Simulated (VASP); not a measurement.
# ZrTeSe in VASP: notebook

Runs on ZrTeSe. Level: PBE+D3(BJ). Tasks: relaxation of the atoms, single point.

All numbers are computed with VASP 6.6.1; they aren't measurements. Logs are shortened: lines on timing, memory, paths and dates and some standing lists are left out, and cuts for length are marked.

## Step 1: The cell of the first run

The cell holds a slab with vacuum, 3 atoms: a = 3.616 Å, b = 3.616 Å, c = 32.000 Å, α = 90.00°, β = 90.00°, γ = 120.00°.

## Step 2: Relaxation of the atoms, PBE+D3(BJ) (biaxial strain -0.040)

File INCAR:

```
SYSTEM = ZrTeSe
PREC = Accurate ; ENCUT = 450
EDIFF = 1E-7 ; ISMEAR = 0
SIGMA = 0.02 ; LREAL = .FALSE.
LASPH = .TRUE. ; NELM = 120
ALGO = Normal ; ISIF = 2
LWAVE = .FALSE. ; LCHARG = .FALSE.
LDIPOL = .TRUE. ; IDIPOL = 3
DIPOL = 0.5 0.5 0.500 ; GGA = PE
IVDW = 12 ; IBRION = 2
NSW = 60 ; EDIFFG = -0.01
GGA_COMPAT = .FALSE. ; NELMIN = 4
NELMDL = -8
```

File KPOINTS:

```
regular mesh
0
G
  12 12 1
  0 0 0
```

File POSCAR:

```
ZrTeSe
1.0
    3.6158977368      0.0000000000      0.0000000000
   -1.8079488684      3.1314592975      0.0000000000
    0.0000000000      0.0000000000     32.0000000000
Zr Se Te
1 1 1
Direct
    0.0000000000      0.0000000000      0.5041685015
    0.3333333333      0.6666666667      0.5533646206
    0.3333333333      0.6666666667      0.4424668779
```

Potentials or basis: VASP PAW PBE potentials, release 64 (Zr_sv, Se, Te).

Started as:

```
> cat potpaw_PBE.64/Zr_sv/POTCAR potpaw_PBE.64/Se/POTCAR potpaw_PBE.64/Te/POTCAR > POTCAR
> mpirun -np 1 vasp_std > vasp.out
```

OUTCAR:

```text
SYSTEM = ZrTeSe
   PREC = Accurate
   ENCUT = 450
   EDIFF = 1E-7
   ISMEAR = 0
   LREAL = .FALSE.
   LASPH = .TRUE.
   NELM = 120
   ISIF = 2
   GGA = PE
   IVDW = 12
   IBRION = 2
   NSW = 60
   EDIFFG = -0.01
   NELMIN = 4
   NELMDL = -8
 IVDW          = 12

 ion  position               nearest neighbor table
   1  0.000  0.000  0.504-   2 2.61   2 2.61   2 2.61   3 2.87   3 2.87   3 2.87
   2  0.333  0.667  0.553-   1 2.61   1 2.61   1 2.61
   3  0.333  0.667  0.442-   1 2.87   1 2.87   1 2.87

  LATTYP: Found a hexagonal cell.
 ALAT       =     3.6158977368
 C/A-ratio  =     8.8498078013

  Lattice vectors:

 A1 = (   3.6158977368,   0.0000000000,   0.0000000000)
 A2 = (  -1.8079488684,   3.1314592975,   0.0000000000)
 A3 = (   0.0000000000,   0.0000000000,  32.0000000000)

Analysis of symmetry for initial positions (statically):
=====================================================================
 Subroutine PRICEL returns:
 Original cell was already a primitive cell.

 Routine SETGRP: Setting up the symmetry group for a
 hexagonal supercell.

 Subroutine GETGRP returns: Found  6 space group operations
 (whereof  6 operations were pure point group operations)
 out of a pool of 24 trial point group operations.

The static configuration has the point symmetry C_3v.

Analysis of symmetry for dynamics (positions and initial velocities):
=====================================================================
 Subroutine PRICEL returns:
 Original cell was already a primitive cell.

 Routine SETGRP: Setting up the symmetry group for a
 hexagonal supercell.

 Subroutine GETGRP returns: Found  6 space group operations
 (whereof  6 operations were pure point group operations)
 out of a pool of 24 trial point group operations.

The dynamic configuration has the point symmetry C_3v.

 Subroutine INISYM returns: Found  6 space group operations
 (whereof  6 operations are pure point group operations),
 and found     1 'primitive' translations

----------------------------------------------------------------------------------------

                                     Primitive cell

  volume of cell :     362.3372

  direct lattice vectors                    reciprocal lattice vectors
     3.615897737  0.000000000  0.000000000     0.276556494  0.159669966  0.000000000
    -1.807948868  3.131459298  0.000000000     0.000000000  0.319339932  0.000000000
[... 122 lines left out ...]

 number of electron      24.0000000 magnetization

 Free energy of the ion-electron system (eV)
  ---------------------------------------------------
  ext. energy  EPLUGINS =         0.00000000
  ---------------------------------------------------
  free energy    TOTEN  =       -17.95463601 eV

  energy without entropy =      -17.95413661  energy(sigma->0) =      -17.95438631

------------------------ aborting loop because EDIFF is reached ----------------------------------------

 Edisp (eV)   -0.99357

 E8    (eV) :    -0.4878
[... 67 lines left out ...]
  FREE ENERGIE OF THE ION-ELECTRON SYSTEM (eV)
  ---------------------------------------------------
  free  energy   TOTEN  =       -18.9782790816 eV

  energy  without entropy=      -18.9777194446  energy(sigma->0) =      -18.97799926

 dipolmoment           0.000000      0.000000     -0.000115 electrons x Angstroem

--------------------------------------- Ionic step        3  -------------------------------------------

 number of electron      24.0000000 magnetization

------------------------ aborting loop because EDIFF is reached ----------------------------------------
[... 161 lines left out ...]
 number of electron      24.0000001 magnetization

------------------------ aborting loop because EDIFF is reached ----------------------------------------

 vacuum level on the upper side and lower side of the slab       (xc-potential included)        -0.012        -0.073

 Edisp (eV)   -0.97996

 E8    (eV) :    -0.4808

  FORCE on cell =-STRESS in cart. coord.  units (eV):
  Direction    XX          YY          ZZ          XY          YZ          ZX
  --------------------------------------------------------------------------------------
  -------------------------------------------------------------------------------------
  Total       2.18343     2.18343     0.05502     0.00000     0.00000     0.00000
  in kB       9.65465     9.65465     0.24330     0.00000     0.00000     0.00000
  external pressure =        6.52 kB  Pullay stress =        0.00 kB
[... 65 lines left out ...]
--------------------------------------- Ionic step        9  -------------------------------------------

 number of electron      24.0000001 magnetization

 dipolmoment           0.000000      0.000000      0.003545 electrons x Angstroem

 Free energy of the ion-electron system (eV)
  ---------------------------------------------------
  ext. energy  EPLUGINS =         0.00000000
  ---------------------------------------------------
  free energy    TOTEN  =       -18.00772958 eV

  energy without entropy =      -18.00707689  energy(sigma->0) =      -18.00740323

 E-fermi :  -2.6864     XC(G=0):  -2.4651

 val. band max:       -2.7162152733   @ k =   0.4167   0.0000   0.0000
 cond. band min:      -2.6754845810   @ k =   0.3333  -0.0000   0.0000
 fundamental gap:      0.0407306923
 Fermi energy:        -2.6863565801

 k-point     1 :       0.0000    0.0000    0.0000
  band No.  band energies     occupation
      1     -51.7407      2.00000
      2     -29.7964      2.00000
      3     -29.7098      2.00000
      4     -29.7098      2.00000
      5     -15.8412      2.00000
      6     -14.1418      2.00000
[... 340 lines left out ...]
      5     -14.9071      2.00000
      6     -12.5187      2.00000
[... 8 lines left out ...]
     15       0.5978      0.00000
     16       1.1632      0.00000

------------------------ aborting loop because EDIFF is reached ----------------------------------------

 vacuum level on the upper side and lower side of the slab       (xc-potential included)         0.020        -0.038

 Edisp (eV)   -0.97955

 E8    (eV) :    -0.4806

  FORCE on cell =-STRESS in cart. coord.  units (eV):
  Direction    XX          YY          ZZ          XY          YZ          ZX
  --------------------------------------------------------------------------------------
  -------------------------------------------------------------------------------------
  Total       2.14648     2.14648    -0.00977     0.00000    -0.00000    -0.00000
  in kB       9.49129     9.49129    -0.04322     0.00000    -0.00000    -0.00000
  external pressure =        6.31 kB  Pullay stress =        0.00 kB
[... 18 lines left out ...]
  FREE ENERGIE OF THE ION-ELECTRON SYSTEM (eV)
  ---------------------------------------------------
  free  energy   TOTEN  =       -18.9872825425 eV

  energy  without entropy=      -18.9866298512  energy(sigma->0) =      -18.98695620

 reached required accuracy - stopping structural energy minimisation

 vacuum level on the upper side and lower side of the slab         2.455         2.396
```

It took 27 min on 1 thread of Intel Xeon 8259CL, shared host; peak memory 0.55 GiB.

Results:

```yaml
Free_energy: -18.9873 eV
Energy_gained_by_relaxing: 13.0 meV/atom
Ionic_steps: 9
Largest_force_after_relaxing: 0.007 eV/Å
Band_gap_on_the_k_mesh: zero (bands 12 and 13 overlap by 0.16 eV)
Dispersion_energy_per_atom: -0.327 eV
```

Forces on the atoms (eV/Å):
```
Zr   0.000  0.000 -0.007
Se   0.000  0.000  0.004
Te   0.000  0.000  0.003
```

The path:
```csv
step,energy change (eV),largest force (eV/Å),pressure (GPa)
1,0.0000,0.6887,1.38
2,-0.0301,0.2916,1.01
3,-0.0374,0.1521,0.75
4,-0.0377,0.1847,0.69
5,-0.0390,0.0302,0.65
6,-0.0390,0.0214,0.65
7,-0.0390,0.0233,0.65
8,-0.0391,0.0107,0.64
9,-0.0391,0.0067,0.63
```

Final structure:
```
Zr Se Te
1.0
     3.61590    0.00000    0.00000
    -1.80795    3.13146    0.00000
     0.00000    0.00000   32.00000
Zr Se Te
1 1 1
Cartesian
  0.0000 0.0000 16.1385
  0.0000 2.0876 17.7698
  0.0000 2.0876 14.0917
```

Caveat: the cell differs from its parent crystal (biaxial strain -0.040); spin-orbit coupling is left out, which moves the levels of the heavy elements.

## Step 3: Single point, PBE+D3(BJ) (biaxial strain -0.020, then relaxed in part)

File INCAR:

```
SYSTEM = ZrTeSe
PREC = Accurate ; ENCUT = 400
EDIFF = 1E-6 ; ISMEAR = 0
SIGMA = 0.02 ; LREAL = .FALSE.
LASPH = .TRUE. ; NELM = 120
ALGO = Normal ; ISIF = 2
LWAVE = .FALSE. ; LCHARG = .FALSE.
LDIPOL = .TRUE. ; IDIPOL = 3
DIPOL = 0.5 0.5 0.500 ; GGA = PE
IVDW = 12 ; NBANDS = 19
GGA_COMPAT = .FALSE. ; NELMDL = -8
```

KPOINTS is that of step 2.

File POSCAR:

```
ZrTeSe
1.0
    3.6912289396      0.0000000000      0.0000000000
   -1.8456144698      3.1966980329      0.0000000000
    0.0000000000      0.0000000000     32.0000000000
Zr Se Te
1 1 1
Direct
    0.0000000000      0.0000000000      0.5041133835
    0.3333333333      0.6666666667      0.5541520476
    0.3333333333      0.6666666667      0.4417345689
```

Potentials or basis: VASP PAW PBE potentials, release 64 (Zr_sv, Se, Te).

Started as:

```
> cat potpaw_PBE.64/Zr_sv/POTCAR potpaw_PBE.64/Se/POTCAR potpaw_PBE.64/Te/POTCAR > POTCAR
> mpirun -np 1 vasp_std > vasp.out
```

It took 4.5 min on 1 thread of Intel Xeon 8481C, shared host; peak memory 0.38 GiB.

Results (log left out):

| Quantity | Value |
| --- | --- |
| Free energy | -19.0647 eV |
| Largest force | 0.025 eV/Å |
| Band gap on the k mesh | 0.10 eV (least direct gap 0.44 eV) |
| Dispersion energy per atom | -0.316 eV |

Forces in eV/Å, atoms in the order of the input:
```
Zr   0.000  0.000 -0.010
Se   0.000  0.000  0.025
Te   0.000  0.000 -0.015
```

Levels at points of the mesh, in eV from the valence-band top:
| k point | band 8 | band 9 | band 10 | band 11 | band 12 | band 13 | band 14 | band 15 | band 16 | band 17 |
| --- | --- | --- | --- | --- | --- | --- | --- | --- | --- | --- |
| (0.00, 0.00, 0.00) | -1.83 | -1.83 | -1.41 | 0.00 | 0.00 | 1.21 | 3.16 | 3.16 | 3.34 | 3.34 |
| (0.50, 0.00, 0.00) | -3.69 | -3.00 | -2.18 | -1.14 | -0.33 | 0.14 | 3.05 | 3.20 | 3.79 | 4.52 |

Caveat: the cell differs from its parent crystal (biaxial strain -0.020, then relaxed in part); semilocal functionals underestimate gaps, and a narrow one can read as zero; spin-orbit coupling is left out, which moves the levels of the heavy elements.

## Step 4: Single point, PBE+D3(BJ) (biaxial strain +0.040, then relaxed in part)

File INCAR:

```
SYSTEM = ZrTeSe
PREC = Accurate
ENCUT = 400
EDIFF = 1E-6
ISMEAR = 0
SIGMA = 0.02
LREAL = .FALSE.
LASPH = .TRUE.
NELM = 120
ALGO = Normal
ISIF = 2
LWAVE = .FALSE.
LCHARG = .FALSE.
LDIPOL = .TRUE.
IDIPOL = 3
DIPOL = 0.5 0.5 0.500
GGA = PE
IVDW = 12
NBANDS = 19
GGA_COMPAT = .FALSE.
NELMDL = -8
```

KPOINTS is that of step 3.

File POSCAR:

```
ZrTeSe
1.0
    3.9172225482      0.0000000000      0.0000000000
   -1.9586112741      3.3924142390      0.0000000000
    0.0000000000      0.0000000000     32.0000000000
Zr Se Te
1 1 1
Direct
    0.0000000000      0.0000000000      0.5043796336
    0.3333333333      0.6666666667      0.5518523523
    0.3333333333      0.6666666667      0.4437680141
```

Started as:

```
> cat potpaw_PBE.64/Zr_sv/POTCAR potpaw_PBE.64/Se/POTCAR potpaw_PBE.64/Te/POTCAR > POTCAR
> mpirun -np 1 vasp_std > vasp.out
```

Wall time 3.3 min (1 thread of Intel Xeon 8481C, shared host); peak memory 0.49 GiB.

Results (log left out):

| Quantity | Value |
| --- | --- |
| Free energy | -18.9944 eV |
| Largest force | 0.019 eV/Å |
| Band gap on the k mesh | 0.67 eV (least direct gap 0.99 eV) |
| Dispersion energy per atom | -0.282 eV |

Forces in eV/Å, atoms in the order of the input:
```
Zr   0.000  0.000  0.002
Se   0.000  0.000  0.017
Te   0.000  0.000 -0.019
```

Levels at points of the mesh, in eV from the valence-band top:
| k point | band 8 | band 9 | band 10 | band 11 | band 12 | band 13 | band 14 | band 15 | band 16 | band 17 |
| --- | --- | --- | --- | --- | --- | --- | --- | --- | --- | --- |
| (0.00, 0.00, 0.00) | -1.82 | -1.82 | -0.46 | 0.00 | 0.00 | 1.92 | 3.14 | 3.14 | 3.43 | 3.43 |
| (0.50, 0.00, 0.00) | -2.77 | -2.50 | -1.95 | -0.34 | -0.31 | 0.70 | 2.82 | 3.02 | 3.80 | 4.51 |

Caveat: the cell differs from its parent crystal (biaxial strain +0.040, then relaxed in part); semilocal functionals underestimate gaps, and a narrow one can read as zero; spin-orbit coupling is left out, which moves the levels of the heavy elements.

## Step 5: Summary

```csv
task,cell,cutoff (eV),gap on the mesh (eV),largest force (eV/Å)
relaxation of the atoms,"atoms relaxed from a = 3.616, b = 3.616, c = 32.000 Å, angles 90.0, 90.0, 120.0°, 3 atoms, biaxial strain -0.040",450,none,0.01
single point,"a = 3.691, b = 3.691, c = 32.000 Å, angles 90.0, 90.0, 120.0°, 3 atoms, biaxial strain -0.020, then relaxed in part",400,0.10,0.03
single point,"a = 3.917, b = 3.917, c = 32.000 Å, angles 90.0, 90.0, 120.0°, 3 atoms, biaxial strain +0.040, then relaxed in part",400,0.67,0.02
```

Alike in all rows: level PBE+D3(BJ); potentials or basis VASP PAW PBE potentials, release 64 (Zr_sv, Se, Te); no spin polarisation; k mesh 12 × 12 × 1; smearing gaussian 0.02 eV.

Caveats: spin-orbit coupling is left out, which moves the levels of the heavy elements; semilocal functionals underestimate gaps, and a narrow one can read as zero (at least some runs).

Total energies depend on the potentials used, so only differences within one code and one set of settings carry meaning.

The gap in the log of VASP goes by the Fermi energy; the results here count the filled bands.